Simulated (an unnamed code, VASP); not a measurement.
## Se: VASP beside the unnamed code

INCAR

```
SYSTEM = Se
PREC = Accurate
ENCUT = 520
EDIFF = 1E-6
ISMEAR = -1
SIGMA = 0.01
LREAL = .False.
LASPH = .True.
NELM = 100
ALGO = Normal
ISIF = 2
LWAVE = .False.
LCHARG = .False.
GGA = PE
NBANDS = 27
```

Contents of KPOINTS:

```
regular mesh
0
Gamma
  6 6 6
  0 0 0
```

The input POSCAR:

```
Se
1.0
    5.6998737542      3.2908236463      1.4812347869
   -5.6998737542      3.2908236463      1.4812347869
    0.0000000000     -6.5816472927      1.4812347869
Se
6
Direct
    0.2806600000      0.1625100000      0.9181800000
    0.9181800000      0.2806600000      0.1625100000
    0.1625100000      0.9181800000      0.2806600000
    0.7193400000      0.8374900000      0.0818200000
    0.0818200000      0.7193400000      0.8374900000
    0.8374900000      0.0818200000      0.7193400000
```

Input for the unnamed code:

```yaml
crystal:
  lattice:
    - [5.6998737542, 3.2908236463, 1.4812347869]
    - [-5.6998737542, 3.2908236463, 1.4812347869]
    - [0.0, -6.5816472927, 1.4812347869]
  atoms:
    - { symbol: Se, position: [0.28066, 0.16251, 0.91818] }
    - { symbol: Se, position: [0.91818, 0.28066, 0.16251] }
    - { symbol: Se, position: [0.16251, 0.91818, 0.28066] }
    - { symbol: Se, position: [0.71934, 0.83749, 0.08182] }
    - { symbol: Se, position: [0.08182, 0.71934, 0.83749] }
    - { symbol: Se, position: [0.83749, 0.08182, 0.71934] }
kpoints:
  mp_grid: { grid: [6, 6, 6] }
  band_path:
    path:
      - [0.0, 0.0, 0.0]
      - [0.5, 0.0, 0.0]
      - [0.5, -0.5, 0.5]
      - [0.200433267, -0.799566733, 0.200433267]
      - [0.200433267, 0.200433267, 0.200433267]
      - [0.0, 0.0, 0.0]
      - [0.5, -0.5, 0.0]
    npoints: 5
scf:
  occupations: { method: fermi_dirac, width: 0.01 }
hamiltonian:
  xc: pbe
  pseudopotentials: { kind: all_electron, lapw: { basis_error: 0.001 } }
output:
  forces: true
  stress: true
  eigenvalues: true
```

Change from the starting cell: volume scaled by 1.01.

Alike in both runs: task single point; functional PBE; k mesh 6 × 6 × 6; occupations fermi-dirac, width 0.01 eV; no spin polarisation.

|  | VASP | unnamed code |
| --- | --- | --- |
| version | VASP 6.6.1 | unnamed code |
| potentials or method | VASP PAW PBE potentials, release 64 (Se), cutoff 520 eV | all-electron LAPW, scalar-relativistic |

```tsv
	VASP	unnamed code	unnamed code less VASP
gap on the k mesh at the Fermi level (eV)	1.18	1.19	+0.013
pressure (GPa)	2.2	2.1	-0.14
traceless stress, the component that is largest in VASP (GPa)	-0.09	-0.04	+0.049
rms of the force components (eV/Å)	0.226	0.203	-0.0231
```

Atom by atom the forces differ by 0.024 eV/Å (rms over components). The unnamed code ran all-electron here, and VASP with PAW potentials.

Run times:

- unnamed code: 79 s of wall time on 2 threads of an Intel Xeon Platinum 8488C (Sapphire Rapids), started by `dft run input.yaml --threads 2 --pin off --max-ram 6144MiB --backend cpu --events-out ev --progress --plain --runs-dir out`.

Each time is that of a single run on a host shared with other jobs, which can slow it. A time includes anything else that the run computed. The unnamed code was a development build. These times show the scale of the cost.
